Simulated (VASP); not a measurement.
# Fe2O (Pn-3m) in VASP: further runs, part 2 of 2

VASP 6.6.1. The steps go on from the part before.

## (3) Relaxation of cell and atoms, PBE, collinear spin, ferromagnetic start

This run uses another cell than the first one, of 11.13 Å³/atom.

File INCAR:

```
PREC = Accurate ; ENCUT = 600
EDIFF = 1E-7 ; ISMEAR = 0
SIGMA = 0.1 ; LREAL = False
LASPH = True ; NELM = 150
ALGO = Normal ; ISIF = 3
LWAVE = False ; LCHARG = False
ISPIN = 2 ; MAGMOM = 4 4 4 4 0 0
LORBIT = 11 ; LMAXMIX = 4
GGA = PE ; IBRION = 2
NSW = 90 ; EDIFFG = -0.04
```

File KPOINTS:

```
Automatic mesh
0
Gamma
  4 4 4
```

File POSCAR:

```
Fe2O
1.0
    4.0575720200      0.0000000000      0.0000000000
    0.0000000000      4.0575720200      0.0000000000
    0.0000000000      0.0000000000      4.0575720200
Fe O
4 2
Direct
    0.2500000000      0.2500000000      0.2500000000
    0.2500000000      0.7500000000      0.7500000000
    0.7500000000      0.7500000000      0.2500000000
    0.7500000000      0.2500000000      0.7500000000
    0.0000000000      0.0000000000      0.0000000000
    0.5000000000      0.5000000000      0.5000000000
```

Potentials or basis: VASP PAW PBE potentials, release 64 (Fe, O).

Run with:

```bash
> cat potpaw_PBE.64/Fe/POTCAR potpaw_PBE.64/O/POTCAR > POTCAR
> mpirun -np 1 vasp_std > vasp.out
```

Run time: 68 s. Hardware: 1 thread of Intel Xeon 6975P-C (Granite Rapids), shared host; peak memory 0.22 GiB.

Results (log left out):

| Item | Value |
| --- | --- |
| Free energy | -45.0286 eV |
| Relaxed volume | 13.05 Å³/atom |
| Relaxed cell | a = 4.278 Å, b = 4.278 Å, c = 4.278 Å, α = 90.00°, β = 90.00°, γ = 90.00° |
| Space group after relaxing (to 0.1 Å) | Pn-3m (No. 224) |
| Energy gained by relaxing | 109.6 meV/atom |
| Ionic steps | 3 |
| Pressure after relaxing | 0.2 GPa |
| Net moment | 11.90 μB per cell |
| Site moments | Fe +2.95; O +0.11 μB |
| Valence electrons inside the program's atomic spheres | Fe 6.99; O 5.10 |

The path:
```csv
step,energy change (eV),largest force (eV/Å),pressure (GPa),volume (Å³)
1,0.0000,0.0000,15.14,66.80
2,-0.6531,0.0000,1.55,77.50
3,-0.6576,0.0000,0.24,78.31
```

Final structure:
```xyz
6
Lattice="4.2783 0.0000 0.0000 0.0000 4.2783 0.0000 0.0000 0.0000 4.2783" Properties=species:S:1:pos:R:3 pbc="T T T"
Fe    1.0696    1.0696    1.0696
Fe    1.0696    3.2087    3.2087
Fe    3.2087    3.2087    1.0696
Fe    3.2087    1.0696    3.2087
O     0.0000    0.0000    0.0000
O     2.1392    2.1392    2.1392
```

Levels at points of the mesh, in eV from the Fermi level:
Spin up:
```
           k point  band 24  band 25  band 26  band 27  band 28  band 29  band 30  band 31  band 32  band 33
(0.00, 0.00, 0.00)    -1.65    -1.65     0.08     0.08     0.08     0.75     0.97     0.97     8.16     8.16
(0.50, 0.00, 0.00)    -1.87    -1.70    -1.70    -0.38    -0.38     2.27     2.27     4.24     4.24     7.45
(0.50, 0.50, 0.00)    -1.81    -1.74    -1.74    -0.69    -0.69     2.01     2.01     3.66     3.66     7.15
(0.50, 0.50, 0.50)    -1.73    -0.97    -0.51    -0.51    -0.51     1.91     1.91     1.91     5.15     5.15
```
Spin down:
| k point | band 12 | band 13 | band 14 | band 15 | band 16 | band 17 | band 18 | band 19 | band 20 | band 21 |
| --- | --- | --- | --- | --- | --- | --- | --- | --- | --- | --- |
| (0.00, 0.00, 0.00) | -1.39 | -1.39 | -1.39 | 0.58 | 0.58 | 0.61 | 0.61 | 0.61 | 0.95 | 0.95 |
| (0.50, 0.00, 0.00) | -0.99 | -0.49 | -0.49 | -0.23 | -0.23 | 0.25 | 0.25 | 0.37 | 0.37 | 0.84 |
| (0.50, 0.50, 0.00) | -1.64 | -0.31 | -0.31 | -0.27 | -0.27 | 0.24 | 0.24 | 0.39 | 0.39 | 0.55 |
| (0.50, 0.50, 0.50) | -0.36 | -0.36 | -0.12 | -0.12 | -0.12 | 0.63 | 0.63 | 0.63 | 1.07 | 1.07 |

Caveat: the k points lie up to 0.37 Å⁻¹ apart in the final cell; the volume moved by over 15 % at a fixed basis, so the end points are rough; the run started ferromagnetic, and an antiferromagnetic order may lie lower in energy.

## (4) Relaxation of cell and atoms, PBE, collinear spin, ferromagnetic start

File INCAR:

```
SYSTEM = Fe2O
  PREC = Accurate
  ENCUT = 600
  EDIFF = 1E-6
  ISMEAR = 0
  SIGMA = 0.1
  LREAL = .FALSE.
  LASPH = .TRUE.
  NELM = 150
  ALGO = Fast
  ISIF = 3
  LWAVE = .FALSE.
  LCHARG = .FALSE.
  ISPIN = 2
  MAGMOM = 2.9 2.9 2.9 2.9 0 0
  LORBIT = 11
  LMAXMIX = 4
  GGA = PE
  IBRION = 2
  NSW = 100
  EDIFFG = -0.01
  KPAR = 4
```

File KPOINTS:

```
Automatic mesh
0
G
  10 10 10
  0 0 0
```

Edit POSCAR of step 3 so:

```diff
@@ -2,5 +2,5 @@
 1.0
-    4.0575720200      0.0000000000      0.0000000000
-    0.0000000000      4.0575720200      0.0000000000
-    0.0000000000      0.0000000000      4.0575720200
+    4.2664070473      0.0000000000      0.0000000000
+    0.0000000000      4.2664070473      0.0000000000
+    0.0000000000      0.0000000000      4.2664070473
 Fe O
```

Potentials or basis: VASP PAW PBE potentials, release 64 (Fe, O).

Run with:

```bash
> cat potpaw_PBE.64/Fe/POTCAR potpaw_PBE.64/O/POTCAR > POTCAR
> mpirun -np 4 vasp_std > vasp.out
```

OUTCAR:

```text
SYSTEM = Fe2O
   PREC = Accurate
   ENCUT = 600
   EDIFF = 1E-6
   ISMEAR = 0
   LREAL = .FALSE.
   LASPH = .TRUE.
   NELM = 150
   ISIF = 3
   ISPIN = 2
   LORBIT = 11
   GGA = PE
   IBRION = 2
   NSW = 100
   EDIFFG = -0.01

 ion  position               nearest neighbor table
   1  0.250  0.250  0.250-   5 1.85   6 1.85   4 3.02   2 3.02   3 3.02   2 3.02   4 3.02   2 3.02
                             3 3.02   2 3.02   3 3.02   4 3.02   4 3.02   3 3.02
   2  0.250  0.750  0.750-   5 1.85   6 1.85   4 3.02   1 3.02   3 3.02   1 3.02   3 3.02   1 3.02
                             4 3.02   1 3.02   3 3.02   4 3.02   3 3.02   4 3.02
   3  0.750  0.750  0.250-   5 1.85   6 1.85   4 3.02   1 3.02   2 3.02   2 3.02   4 3.02   1 3.02
                             4 3.02   4 3.02   1 3.02   2 3.02   2 3.02   1 3.02
   4  0.750  0.250  0.750-   5 1.85   6 1.85   3 3.02   1 3.02   2 3.02   1 3.02   3 3.02   2 3.02
                             3 3.02   3 3.02   1 3.02   2 3.02   1 3.02   2 3.02
   5  0.000  0.000  0.000-   1 1.85   2 1.85   3 1.85   4 1.85
   6  0.500  0.500  0.500-   1 1.85   2 1.85   3 1.85   4 1.85

  LATTYP: Found a simple cubic cell.
 ALAT       =     4.2664070473

  Lattice vectors:

 A1 = (   4.2664070473,   0.0000000000,   0.0000000000)
 A2 = (   0.0000000000,   4.2664070473,   0.0000000000)
 A3 = (   0.0000000000,   0.0000000000,   4.2664070473)

Analysis of symmetry for initial positions (statically):
=====================================================================
 Subroutine PRICEL returns:
 Original cell was already a primitive cell.

 Routine SETGRP: Setting up the symmetry group for a
 simple cubic supercell.

 Subroutine GETGRP returns: Found 48 space group operations
 (whereof 24 operations were pure point group operations)
[... 278 lines left out ...]
  free energy    TOTEN  =       -45.05227366 eV

  energy without entropy =      -45.03947792  energy(sigma->0) =      -45.04587579

 E-fermi :   4.2691     XC(G=0): -11.2105

 val. band max:        4.2533795247   @ k =   0.5000   0.2000   0.2000
 cond. band min:       4.2760365862   @ k =   0.1000   0.0000   0.0000
 fundamental gap:      0.0226570615
 Fermi energy:         4.2690945073

 spin component 1

 k-point     1 :       0.0000    0.0000    0.0000
  band No.  band energies     occupation
      1     -17.0224      1.00000
      2     -16.0914      1.00000
      3      -4.1579      1.00000
      4      -4.1579      1.00000
      5      -4.1579      1.00000
      6      -1.4179      1.00000
[... 829 lines left out ...]
     31       6.9695      0.00000
     32      10.1354      0.00000

 [... further k-points ...]

 spin component 2

 k-point     1 :       0.0000    0.0000    0.0000
  band No.  band energies     occupation
      1     -16.7428      1.00000
      2     -15.8396      1.00000
      3      -3.4143      1.00000
      4      -3.4142      1.00000
      5      -3.4142      1.00000
      6      -1.1276      1.00000
[... 864 lines left out ...]
  FREE ENERGIE OF THE ION-ELECTRON SYSTEM (eV)
  ---------------------------------------------------
  free  energy   TOTEN  =       -45.0522736553 eV

  energy  without entropy=      -45.0394779236  energy(sigma->0) =      -45.04587579

 reached required accuracy - stopping structural energy minimisation

 total charge

# of ion       s       p       d       tot
------------------------------------------
    1        0.400   0.414   6.174   6.987
    2        0.400   0.414   6.174   6.987
    3        0.400   0.414   6.174   6.987
    4        0.400   0.414   6.174   6.987
    5        1.555   3.540   0.000   5.095
    6        1.555   3.540   0.000   5.095
--------------------------------------------------
tot          4.711   8.734  24.694  38.140

 magnetization (x)

# of ion       s       p       d       tot
------------------------------------------
    1        0.038  -0.010   2.941   2.968
    2        0.038  -0.010   2.941   2.968
    3        0.038  -0.010   2.941   2.968
    4        0.038  -0.010   2.941   2.968
    5       -0.001   0.112   0.000   0.111
    6       -0.001   0.112   0.000   0.111
--------------------------------------------------
tot          0.149   0.183  11.764  12.095
```

OSZICAR:

```text
N       E                     dE             d eps       ncg     rms          rms(c)
DAV:   1     0.413703355800E+03    0.41370E+03   -0.20867E+04  7168   0.179E+03
[... 33 lines left out ...]
RMM:   3    -0.450524701437E+02    0.25809E-03   -0.19845E-02  7520   0.118E+00    0.381E-01
RMM:   4    -0.450524526037E+02    0.17540E-04   -0.28619E-03  7347   0.262E-01    0.145E-01
RMM:   5    -0.450522825712E+02    0.17003E-03   -0.61857E-04  7430   0.225E-01    0.657E-02
RMM:   6    -0.450522786245E+02    0.39467E-05   -0.12529E-04  7527   0.527E-02    0.270E-02
RMM:   7    -0.450522734610E+02    0.51635E-05   -0.35242E-05  7687   0.280E-02    0.145E-02
RMM:   8    -0.450522745585E+02   -0.10975E-05   -0.10920E-05  7124   0.204E-02    0.681E-03
RMM:   9    -0.450522736553E+02    0.90314E-06   -0.16166E-06  4454   0.878E-03
   3 F= -.45052274E+02 E0= -.45045876E+02  d E =-.375644E-02  mag=    11.9650
```

Run time: 6.6 min. Hardware: 4 MPI ranks of Oxide Virtual Turin-like, shared host; peak memory 0.39 GiB.

Results:

```
Free energy                                           : -45.0523 eV
Relaxed volume                                        : 13.08 Å³/atom
Relaxed cell                                          : a = 4.282 Å, b = 4.282 Å, c = 4.282 Å, α = 90.00°, β = 90.00°, γ = 90.00°
Space group after relaxing (to 0.1 Å)                 : Pn-3m (No. 224)
Energy gained by relaxing                             : 0.6 meV/atom
Ionic steps                                           : 3
Pressure after relaxing                               : 0.1 GPa
Band gap on the k mesh                                : zero (filled and empty bands overlap)
Net moment                                            : 11.97 μB per cell
Site moments                                          : Fe +2.97; O +0.11 μB
Valence electrons inside the program's atomic spheres : Fe 6.99; O 5.09
```

The path:
| step | energy change (eV) | largest force (eV/Å) | pressure (GPa) | volume (Å³) |
| --- | --- | --- | --- | --- |
| 1 | 0.0000 | 0.0000 | 1.46 | 77.66 |
| 2 | -0.0025 | 0.0000 | -0.81 | 78.99 |
| 3 | -0.0038 | 0.0000 | 0.05 | 78.49 |

Final structure:
```
Fe O
1.0
     4.28166    0.00000    0.00000
     0.00000    4.28166    0.00000
     0.00000    0.00000    4.28166
Fe O
4 2
Direct
  0.25000 0.25000 0.25000
  0.25000 0.75000 0.75000
  0.75000 0.75000 0.25000
  0.75000 0.25000 0.75000
  0.00000 0.00000 0.00000
  0.50000 0.50000 0.50000
```

Caveat: the run started ferromagnetic, and an antiferromagnetic order may lie lower in energy. With open d or f shells a metallic result of PBE can be an artefact of self-interaction; +U or a hybrid may open a gap.

## (5) Summary

| task | cell | k mesh | cutoff (eV) | gap on the mesh (eV) | pressure (GPa) | moment (μB) | relaxed volume (Å³/atom) |
| --- | --- | --- | --- | --- | --- | --- | --- |
| single point | a = 4.266 Å, 6 atoms | 4 × 4 × 4 | 520 | none | 1.3 | 11.86 | - |
| relaxation of cell and atoms | relaxed from a = 4.058 Å, 6 atoms | 4 × 4 × 4 | 600 | none | 0.2 | 11.90 | 13.05 |
| relaxation of cell and atoms | relaxed from a = 4.266 Å, 6 atoms | 10 × 10 × 10 | 600 | none | 0.1 | 11.97 | 13.08 |

Alike in all rows: level PBE; potentials or basis VASP PAW PBE potentials, release 64 (Fe, O); spin collinear, ferromagnetic start; smearing gaussian 0.1 eV.

Caveats: some runs use coarse meshes; the run started ferromagnetic, and an antiferromagnetic order may lie lower in energy; the volume moved by over 15 % at a fixed basis, so the end points are rough (at least some runs).

Total energies depend on the potentials used, so only differences within one code and one set of settings carry meaning.

The gap in the log of VASP goes by the Fermi energy; the results here count the filled bands.